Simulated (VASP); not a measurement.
## GaN: relaxation of cell and atoms with r2SCAN

GaN:

```
Ga N
1.0
     3.18893    0.00000    0.00000
    -1.59447    2.76169    0.00000
     0.00000    0.00000    5.19236
Ga N
2 2
Direct
  0.66667 0.33333 0.49908
  0.33333 0.66667 0.99908
  0.66667 0.33333 0.87592
  0.33333 0.66667 0.37592
```

```yaml
Program: VASP 6.6.1
Task: relaxation of cell and atoms
Functional: r2SCAN
Potentials_or_basis: VASP PAW PBE potentials, release 64 (Ga_d, N)
Cutoff: 600 eV
k_mesh: 12 × 12 × 6
Occupations: gaussian, width 0.02 eV
Spin: no spin polarisation
Dipole_correction: no
Further_INCAR_settings: ALGO = Normal; EDIFF = 1e-06; IBRION = 2; EDIFFG = -0.002; NSW = 100; ISIF = 3
```

```
Relaxed volume                        : 11.44 Å³/atom
Relaxed cell                          : a = 3.189 Å, b = 3.189 Å, c = 5.194 Å, α = 90.00°, β = 90.00°, γ = 120.00°
Space group after relaxing (to 0.1 Å) : P6_3mc (No. 186)
Energy gained by relaxing             : 0.0 meV/atom
Ionic steps                           : 8
Pressure after relaxing               : 0.0 GPa
Band gap on the k mesh                : 2.30 eV
```

Final structure:
```
Ga N
1.0
     3.18894    0.00000    0.00000
    -1.59447    2.76170    0.00000
     0.00000    0.00000    5.19415
Ga N
2 2
Direct
  0.66667 0.33333 0.49910
  0.33333 0.66667 0.99910
  0.66667 0.33333 0.87590
  0.33333 0.66667 0.37590
```

Levels at points of the mesh, in eV from the valence-band top:
```csv
k point,band 16,band 17,band 18,band 19,band 20,band 21
"(0.00, 0.00, 0.00)",-0.04,0.00,0.00,2.30,4.78,9.92
"(0.50, 0.00, 0.00)",-2.81,-2.22,-1.03,5.56,6.09,6.53
"(0.00, 0.00, 0.50)",-0.54,-0.54,-0.54,4.73,4.73,9.14
"(0.50, 0.00, 0.50)",-1.99,-1.94,-1.94,4.87,4.87,8.38
```

Run time: 32 min on 1 thread of AMD EPYC (Zen 3), on a shared host, peak memory 0.22 GiB.

Caveat: the PAW data sets were made with another functional, which shifts forces and pressure a little.
